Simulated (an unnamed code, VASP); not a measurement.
**One calculation of Mo6CO, two programs**

The input INCAR:

```
  ALGO = Normal
  DIPOL = 0.5 0.5 0.334
  EDIFF = 1E-6
  ENCUT = 520
  GGA = PE
  IDIPOL = 3
  ISIF = 2
  ISMEAR = 0
  LASPH = T
  LCHARG = F
  LDIPOL = T
  LREAL = F
  LWAVE = F
  NBANDS = 57
  NELM = 60
  PREC = Accurate
  SIGMA = 0.1
```

File KPOINTS:

```
k-points
0
Gamma
  6 6 1
```

The input POSCAR:

```
Mo6CO
1.0
    4.4695355114      0.0000000000      0.0000000000
   -2.2347677557      3.8707312960      0.0000000000
    0.0000000000      0.0000000000     22.2594351375
Mo C O
6 1 1
Direct
    0.6666666667      0.3333333333      0.1796990793
    0.3333333333      0.6666666667      0.2206857490
    0.0000000000      0.0000000000      0.2616724188
    0.6666666667      0.3333333333      0.2990140341
    0.3333333333      0.6666666667      0.3355214634
    0.0000000000      0.0000000000      0.3710532224
    0.1666666667      0.3333333333      0.4910023579
    0.2964340661      0.5928681322      0.5170587244
```

Input for the unnamed code:

```yaml
crystal:
  lattice:
    - [4.4695355114, 0.0, 0.0]
    - [-2.2347677557, 3.870731296, 0.0]
    - [0.0, 0.0, 22.2594351375]
  atoms:
    - { symbol: Mo, position: [0.6666666667, 0.3333333333, 0.1796990793] }
    - { symbol: Mo, position: [0.3333333333, 0.6666666667, 0.220685749] }
    - { symbol: Mo, position: [0.0, 0.0, 0.2616724188] }
    - { symbol: Mo, position: [0.6666666667, 0.3333333333, 0.2990140341] }
    - { symbol: Mo, position: [0.3333333333, 0.6666666667, 0.3355214634] }
    - { symbol: Mo, position: [0.0, 0.0, 0.3710532224] }
    - { symbol: C, position: [0.1666666667, 0.3333333333, 0.4910023579] }
    - { symbol: O, position: [0.2964340661, 0.5928681322, 0.5170587244] }
basis:
  ecutwfc: 420
kpoints:
  mp_grid: { grid: [6, 6, 1] }
hamiltonian:
  xc: pbe
scf:
  occupations: { method: gaussian, width: 0.1 }
output:
  forces: true
  eigenvalues: true
  write_density: true
  write_potential: true
  elf: true
  volumetric_format: npy
efield:
  axis: 3
  dipole_correction: true
  ramp_width: 0.04
```

Alike in both runs: task single point; functional PBE; k mesh 6 × 6 × 1; occupations gaussian, width 0.1 eV; no spin polarisation.

|  | VASP | unnamed code |
| --- | --- | --- |
| version | VASP 6.6.1 | unnamed code |
| potentials or method | VASP PAW PBE potentials, release 64 (Mo_sv, C, O) | scalar-relativistic, plane waves, PAW |
| plane-wave cutoff (eV) | 520 | 420 |
| valence electrons in the cell | 94 | 94 |

VASP gave:

```
gap on the k mesh at the Fermi level (eV) : none
rms of the force components (eV/Å)        : 0.572
```

Problem. Estimate the unnamed code's values.

Solution. gap on the k mesh at the Fermi level (eV): none; rms of the force components (eV/Å): 0.705.

Atom by atom the forces differ by 0.230 eV/Å (rms over components). A gap of «none» marks a metal or a gap that the smearing closes. The functional is the same, so the differences come from potentials, cutoffs and numerics. The unnamed code's warnings: xc potential rough in thin density.

Noted on VASP's run: the standard files for N, O and F lose accuracy on very short bonds.

Run times:

- unnamed code: 6 s of wall time on 2 threads of an AMD EPYC 9R45 (Zen 5), started by `dft run input.yaml --threads 2 --pin off --max-ram 6144MiB --backend cpu --events-out ev --progress --plain --runs-dir out`.

Each time is that of a single run on a host shared with other jobs, which can slow it. A time includes anything else that the run computed. The unnamed code was a development build.
